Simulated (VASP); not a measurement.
# C3N4 (Fm-3m) in VASP: single point with PBE

Aim: the single point of C3N4 with PBE.

All numbers are computed with VASP 6.6.1; they aren't measurements. Logs are shortened: lines on timing, memory, paths and dates and some standing lists are left out, and cuts for length are marked.

### 1 The cell of the first run

The structure is cubic, space group Fm-3m (No. 225). Conventional cell: a = 6.889 Å, b = 6.889 Å, c = 6.889 Å, α = 90.00°, β = 90.00°, γ = 90.00°. C (site symmetry mmm) has 4 N at 1.44 Å within 1.9 Å. Within 2.0 Å of N (site symmetry 3m) lie 3 C at 1.44 Å and 3 N at 1.96 Å.

The cell was built from a structure type or drawn by symmetry, and may not be a known phase.

### 2 Single point, PBE

File INCAR:

```
SYSTEM = C3N4
  PREC = Accurate
  ENCUT = 520
  EDIFF = 1E-6
  ISMEAR = 0
  SIGMA = 0.1
  LREAL = .FALSE.
  LASPH = .TRUE.
  NELM = 100
  ALGO = Normal
  ISIF = 2
  LWAVE = .FALSE.
  LCHARG = .FALSE.
  GGA = PE
  NBANDS = 45
```

File KPOINTS:

```
regular mesh
0
G
  4 4 4
  0 0 0
```

File POSCAR:

```
C3N4
1.0
    0.0000000000      3.4446487600      3.4446487600
    3.4446487600      0.0000000000      3.4446487600
    3.4446487600      3.4446487600      0.0000000000
C N
6 8
Direct
    0.5000000000      0.0000000000      0.5000000000
    0.5000000000      0.0000000000      0.0000000000
    0.0000000000      0.0000000000      0.5000000000
    0.0000000000      0.5000000000      0.0000000000
    0.0000000000      0.5000000000      0.5000000000
    0.5000000000      0.5000000000      0.0000000000
    0.8575690000      0.4272930000      0.8575690000
    0.1424310000      0.1424310000      0.1424310000
    0.8575690000      0.8575690000      0.8575690000
    0.5727070000      0.1424310000      0.1424310000
    0.8575690000      0.8575690000      0.4272930000
    0.4272930000      0.8575690000      0.8575690000
    0.1424310000      0.1424310000      0.5727070000
    0.1424310000      0.5727070000      0.1424310000
```

Potentials or basis: VASP PAW PBE potentials, release 64 (C, N).

The run is started by

```sh
$ cat potpaw_PBE.64/C/POTCAR potpaw_PBE.64/N/POTCAR > POTCAR
$ mpirun -np 1 vasp_std > vasp.out
```

OUTCAR:

```text
SYSTEM = C3N4
   PREC = Accurate
   ENCUT = 520
   EDIFF = 1E-6
   ISMEAR = 0
   LREAL = .FALSE.
   LASPH = .TRUE.
   NELM = 100
   ISIF = 2
   GGA = PE

 ion  position               nearest neighbor table
   1  0.500  0.000  0.500-  10 1.44  11 1.44  12 1.44  13 1.44
   2  0.500  0.000  0.000-   8 1.44   9 1.44  10 1.44  12 1.44
   3  0.000  0.000  0.500-   8 1.44   9 1.44  11 1.44  13 1.44
   4  0.000  0.500  0.000-   8 1.44   9 1.44   7 1.44  14 1.44
   5  0.000  0.500  0.500-   7 1.44  11 1.44  13 1.44  14 1.44
   6  0.500  0.500  0.000-   7 1.44  10 1.44  12 1.44  14 1.44
   7  0.858  0.427  0.858-   5 1.44   6 1.44   4 1.44
   8  0.142  0.142  0.142-   2 1.44   3 1.44   4 1.44
   9  0.858  0.858  0.858-   2 1.44   3 1.44   4 1.44
  10  0.573  0.142  0.142-   1 1.44   6 1.44   2 1.44
  11  0.858  0.858  0.427-   1 1.44   5 1.44   3 1.44
  12  0.427  0.858  0.858-   1 1.44   6 1.44   2 1.44
  13  0.142  0.142  0.573-   1 1.44   5 1.44   3 1.44
  14  0.142  0.573  0.142-   5 1.44   6 1.44   4 1.44

  LATTYP: Found a face centered cubic cell.
 ALAT       =     6.8892975200

  Lattice vectors:

 A1 = (   0.0000000000,   3.4446487600,   3.4446487600)
 A2 = (   3.4446487600,   0.0000000000,   3.4446487600)
 A3 = (   3.4446487600,   3.4446487600,   0.0000000000)

Analysis of symmetry for initial positions (statically):
=====================================================================
 Subroutine PRICEL returns:
 Original cell was already a primitive cell.

 Routine SETGRP: Setting up the symmetry group for a
 face centered cubic supercell.

 Subroutine GETGRP returns: Found 48 space group operations
 (whereof 48 operations were pure point group operations)
 out of a pool of 48 trial point group operations.

The static configuration has the point symmetry O_h .

Analysis of symmetry for dynamics (positions and initial velocities):
=====================================================================
 Subroutine PRICEL returns:
 Original cell was already a primitive cell.

 Routine SETGRP: Setting up the symmetry group for a
 face centered cubic supercell.

 Subroutine GETGRP returns: Found 48 space group operations
 (whereof 48 operations were pure point group operations)
 out of a pool of 48 trial point group operations.

The dynamic configuration has the point symmetry O_h .

 Subroutine INISYM returns: Found 48 space group operations
 (whereof 48 operations are pure point group operations),
 and found     1 'primitive' translations

----------------------------------------------------------------------------------------

                                     Primitive cell

  volume of cell :      81.7457

  direct lattice vectors                    reciprocal lattice vectors
     0.000000000  3.444648760  3.444648760    -0.145152680  0.145152680  0.145152680
     3.444648760  0.000000000  3.444648760     0.145152680 -0.145152680  0.145152680
     3.444648760  3.444648760  0.000000000     0.145152680  0.145152680 -0.145152680

  length of vectors
     4.871468994  4.871468994  4.871468994     0.251411817  0.251411817  0.251411817

  position of ions in fractional coordinates (direct lattice)
     0.500000000  0.000000000  0.500000000
     0.500000000  0.000000000  0.000000000
     0.000000000  0.000000000  0.500000000
     0.000000000  0.500000000  0.000000000
     0.000000000  0.500000000  0.500000000
     0.500000000  0.500000000  0.000000000
     0.857569000  0.427293000  0.857569000
     0.142431000  0.142431000  0.142431000
     0.857569000  0.857569000  0.857569000
     0.572707000  0.142431000  0.142431000
     0.857569000  0.857569000  0.427293000
     0.427293000  0.857569000  0.857569000
     0.142431000  0.142431000  0.572707000
     0.142431000  0.572707000  0.142431000

  ion indices of the primitive-cell ions
   primitive index   ion index
                 1           1
                 2           2
                 3           3
                 4           4
                 5           5
                 6           6
                 7           7
                 8           8
                 9           9
                10          10
                11          11
                12          12
                13          13
                14          14

----------------------------------------------------------------------------------------

 KPOINTS: regular mesh

Automatic generation of k-mesh.
 Grid dimensions read from file:
 generate k-points for:    4    4    4

 Generating k-lattice:

  Cartesian coordinates                     Fractional coordinates (reciprocal lattice)
    -0.036288170  0.036288170  0.036288170     0.250000000  0.000000000  0.000000000
     0.036288170 -0.036288170  0.036288170     0.000000000  0.250000000  0.000000000
     0.036288170  0.036288170 -0.036288170     0.000000000  0.000000000  0.250000000

  Length of vectors
     0.062852954  0.062852954  0.062852954

  Shift w.r.t. Gamma in fractional coordinates (k-lattice)
     0.000000000  0.000000000  0.000000000

 Subroutine IBZKPT returns following result:
 ===========================================

 Found      8 irreducible k-points:

 Following reciprocal coordinates:
            Coordinates               Weight
  0.000000  0.000000  0.000000      1.000000
  0.250000  0.000000  0.000000      8.000000
  0.500000  0.000000  0.000000      4.000000
  0.250000  0.250000  0.000000      6.000000
  0.500000  0.250000  0.000000     24.000000
 -0.250000  0.250000  0.000000     12.000000
  0.500000  0.500000  0.000000      3.000000
 -0.250000  0.500000  0.250000      6.000000
   k-points           NKPTS =      8   k-points in BZ     NKDIM =      8   number of bands    NBANDS=     45
   number of dos      NEDOS =    301   number of ions     NIONS =     14
   total plane-waves  NPLWV =  46656
   dimension x,y,z NGX =    36 NGY =   36 NGZ =   36
   dimension x,y,z NGXF=    72 NGYF=   72 NGZF=   72
   ions per type =               6   8
   NGX,Y,Z   is equivalent  to a cutoff of  12.29, 12.29, 12.29 a.u.
   NGXF,Y,Z  is equivalent  to a cutoff of  24.57, 24.57, 24.57 a.u.
 SYSTEM =  C3N4
   PREC   = accura    normal or accurate (medium, high low for compatibility)
   ISTART =      0    job   : 0-new  1-cont  2-samecut
   ICHARG =      2    charge: 1-file 2-atom 10-const
   ISPIN  =      1    spin polarized calculation?
   LNONCOLLINEAR =      F non collinear calculations
   LSORBIT =      F    spin-orbit coupling
   LASPH  =      T    aspherical Exc in radial PAW
   ENCUT  =  520.0 eV  38.22 Ry    6.18 a.u.   9.06  9.06  9.06*2*pi/ulx,y,z
   NELM   =    100;   NELMIN=  2; NELMDL= -5     # of ELM steps
   EDIFF  = 0.1E-05   stopping-criterion for ELM
   LREAL  =      F    real-space projection
   EDIFFG = 0.1E-04   stopping-criterion for IOM
   NSW    =      0    number of steps for IOM
   IBRION =     -1    ionic relax: 0-MD 1-quasi-New 2-CG
   NFREE  =      0    steps in history (QN), initial steepest desc. (CG)
   ISIF   =      2    stress and relaxation
   ISYM   =      2    0-nonsym 1-usesym 2-fastsym
   POTIM  = 0.5000    time-step for ionic-motion
   TEBEG  =    0.0;   TEEND  =   0.0 temperature during run
   PSTRESS=    0.0 pullay stress
   NELECT =      64.0000    total number of electrons
   NUPDOWN=      -1.0000    fix difference up-down
   EMIN   =  10.00;   EMAX   =-10.00  energy-range for DOS
   EFERMI =   0.00;   METHOD = LEGACY
   ISMEAR =     0;   SIGMA  =   0.10  broadening in eV -4-tet -1-fermi 0-gaus
   EFERMI_NEDOS =   21; number of points for ismear=-14 and -15
   IALGO  =     38    algorithm
   IMIX   =      4    mixing-type and parameters
     AMIX     =   0.40;   BMIX     =  1.00
     AMIX_MAG =   1.60;   BMIX_MAG =  1.00
  volume/ion in A,a.u.               =       5.84        39.40
  Fermi-wavevector in a.u.,A,eV,Ry     =   1.508852  2.851316 30.975477  2.276633
  Thomas-Fermi vector in A             =   2.619251
   LORBIT       =      0    0 simple, 1 ext, 2 COOP (PROOUT), +10 PAW based schemes
   GGA     = PE    functional components
   LHFCALC =     F    Hartree Fock is set to
   AEXX    =    0.0000 exact exchange contribution
   IVDW    =     0    specifies the selected vdW correction
   LEPSILON=     F    determine dielectric tensor
   LRPA    =     F    only Hartree local field effects (RPA)
 non-spin polarized calculation
 Gauss-broadening in eV      SIGMA  =   0.10
  energy-cutoff  :      520.00
  volume of cell :       81.75
 maximum number of plane-waves:      2229
   NGX = 19   NGY = 19   NGZ = 19

 number of electron      63.9999999 magnetization

 Free energy of the ion-electron system (eV)
  ---------------------------------------------------
  ext. energy  EPLUGINS =         0.00000000
  ---------------------------------------------------
  free energy    TOTEN  =       -79.12234578 eV

  energy without entropy =      -79.10577427  energy(sigma->0) =      -79.11406002

 E-fermi :  10.2821     XC(G=0): -12.9020

 val. band max:       10.2542242914   @ k =   0.5000   0.5000   0.0000
 cond. band min:      10.3022883753   @ k =  -0.2500   0.2500   0.0000
 fundamental gap:      0.0480640839
 Fermi energy:        10.2820709329

 k-point     1 :       0.0000    0.0000    0.0000
  band No.  band energies     occupation
      1     -16.5526      2.00000
      2     -11.7700      2.00000
      3     -10.7994      2.00000
      4     -10.7994      2.00000
      5     -10.7994      2.00000
      6     -10.1392      2.00000
[... 36 lines left out ...]
     43      19.0104      0.00000
     44      19.0104      0.00000

 k-point     2 :       0.2500    0.0000    0.0000
  band No.  band energies     occupation
      1     -16.1728      2.00000
      2     -13.3278      2.00000
      3     -11.0505      2.00000
      4     -11.0505      2.00000
      5     -10.7143      2.00000
      6      -9.9965      2.00000
[... 36 lines left out ...]
     43      19.2362      0.00000
     44      19.2362      0.00000

 k-point     3 :       0.5000    0.0000    0.0000
  band No.  band energies     occupation
      1     -15.2078      2.00000
      2     -14.8914      2.00000
      3     -11.2133      2.00000
      4     -11.2133      2.00000
      5     -10.7571      2.00000
      6      -9.9705      2.00000
[... 36 lines left out ...]
     43      18.8195      0.00000
     44      18.8195      0.00000

 k-point     4 :       0.2500    0.2500    0.0000
  band No.  band energies     occupation
      1     -16.0585      2.00000
      2     -13.0550      2.00000
      3     -11.7354      2.00000
      4     -11.6328      2.00000
      5     -11.6328      2.00000
      6      -8.9451      2.00000
[... 36 lines left out ...]
     43      18.5876      0.00000
     44      18.5876      0.00000

 k-point     5 :       0.5000    0.2500    0.0000
  band No.  band energies     occupation
      1     -15.2663      2.00000
      2     -14.3100      2.00000
      3     -12.6490      2.00000
      4     -11.7321      2.00000
      5     -11.0810      2.00000
      6      -9.0127      2.00000
[... 36 lines left out ...]
     43      18.9752      0.00000
     44      19.3193      0.00000

 k-point     6 :      -0.2500    0.2500    0.0000
  band No.  band energies     occupation
      1     -15.5652      2.00000
      2     -14.1056      2.00000
      3     -12.5105      2.00000
      4     -11.2549      2.00000
      5     -10.2667      2.00000
      6      -9.8706      2.00000
[... 36 lines left out ...]
     43      18.2313      0.00000
     44      20.0486      0.00000

 k-point     7 :       0.5000    0.5000    0.0000
  band No.  band energies     occupation
      1     -15.1503      2.00000
      2     -13.6188      2.00000
      3     -13.3961      2.00000
      4     -12.0320      2.00000
      5     -12.0320      2.00000
      6      -8.0230      2.00000
[... 36 lines left out ...]
     43      18.0018      0.00000
     44      18.2141      0.00000

 k-point     8 :      -0.2500    0.5000    0.2500
  band No.  band energies     occupation
      1     -14.6304      2.00000
      2     -14.6304      2.00000
      3     -13.3646      2.00000
      4     -12.1016      2.00000
      5     -10.1356      2.00000
      6     -10.1356      2.00000
[... 36 lines left out ...]
     43      19.8659      0.00000
     44      19.9090      0.00000
 [bands above 44 left out]

------------------------ aborting loop because EDIFF is reached ----------------------------------------

  FORCE on cell =-STRESS in cart. coord.  units (eV):
  Direction    XX          YY          ZZ          XY          YZ          ZX
  --------------------------------------------------------------------------------------
  -------------------------------------------------------------------------------------
  Total       56.5839464     56.5839464     56.5839464      0.0000000      0.0000000      0.0000000
  in kB     1109.0189976   1109.0189976   1109.0189976      0.0000000      0.0000000      0.0000000
  external PRESSURE =    1109.0189976 kB  Pullay stress =       0.0000000 kB

 VOLUME and BASIS-vectors are now :
 -----------------------------------------------------------------------------
  energy-cutoff  :      520.00
  volume of cell :       81.75
      direct lattice vectors                 reciprocal lattice vectors
     0.000000000  3.444648760  3.444648760    -0.145152680  0.145152680  0.145152680
     3.444648760  0.000000000  3.444648760     0.145152680 -0.145152680  0.145152680
     3.444648760  3.444648760  0.000000000     0.145152680  0.145152680 -0.145152680

 POSITION                                       TOTAL-FORCE (eV/Angst)
 -----------------------------------------------------------------------------------
      1.72232      3.44465      1.72232         0.000000     -0.000000     -0.000000
      0.00000      1.72232      1.72232         0.000000     -0.000000     -0.000000
      1.72232      1.72232      0.00000         0.000000     -0.000000     -0.000000
      1.72232      0.00000      1.72232         0.000000     -0.000000     -0.000000
      3.44465      1.72232      1.72232         0.000000     -0.000000     -0.000000
      1.72232      1.72232      3.44465         0.000000     -0.000000     -0.000000
      4.42590      5.90805      4.42590        -0.012075      0.012075     -0.012075
      0.98125      0.98125      0.98125        -0.012075     -0.012075     -0.012075
      5.90805      5.90805      5.90805         0.012075      0.012075      0.012075
      0.98125      2.46340      2.46340        -0.012075      0.012075      0.012075
      4.42590      4.42590      5.90805        -0.012075     -0.012075      0.012075
      5.90805      4.42590      4.42590         0.012075     -0.012075     -0.012075
      2.46340      2.46340      0.98125         0.012075      0.012075     -0.012075
      2.46340      0.98125      2.46340         0.012075     -0.012075      0.012075
 -----------------------------------------------------------------------------------
    total drift:                                0.000000      0.000000      0.000000

  FREE ENERGIE OF THE ION-ELECTRON SYSTEM (eV)
  ---------------------------------------------------
  free  energy   TOTEN  =       -79.1223457775 eV

  energy  without entropy=      -79.1057742663  energy(sigma->0) =      -79.11406002
```

Wall time 51 s (1 thread of AMD EPYC 7R13, shared host); peak memory 0.17 GiB.

Results:

```
Free energy            : -79.1223 eV
Pressure               : 110.9 GPa
Largest force          : 0.021 eV/Å
Band gap on the k mesh : zero (bands 32 and 33 overlap by 1.39 eV)
```

Forces in eV/Å, atoms in the order of the input:
```
C    0.000  0.000  0.000
C    0.000  0.000  0.000
C    0.000  0.000  0.000
C    0.000  0.000  0.000
C    0.000  0.000  0.000
C    0.000  0.000  0.000
N   -0.012  0.012 -0.012
N   -0.012 -0.012 -0.012
N    0.012  0.012  0.012
N   -0.012  0.012  0.012
N   -0.012 -0.012  0.012
N    0.012 -0.012 -0.012
N    0.012  0.012 -0.012
N    0.012 -0.012  0.012
```

Levels at points of the mesh, in eV from the Fermi level:
```
           k point  band 28  band 29  band 30  band 31  band 32  band 33  band 34  band 35  band 36  band 37
(0.00, 0.00, 0.00)    -1.41    -1.21    -1.21    -1.21    -0.95    -0.93     0.33     0.33     0.33     0.56
(0.50, 0.00, 0.00)    -2.17    -2.14    -2.14    -1.74    -1.11     0.47     0.47     0.52     0.52     2.37
(0.50, 0.50, 0.00)    -3.51    -3.51    -0.03     0.02     0.46     0.46     0.58     0.58     2.65     2.65
```

Caveat: the k points lie up to 0.39 Å⁻¹ apart, too coarse for converged energies and pressures of a metal.
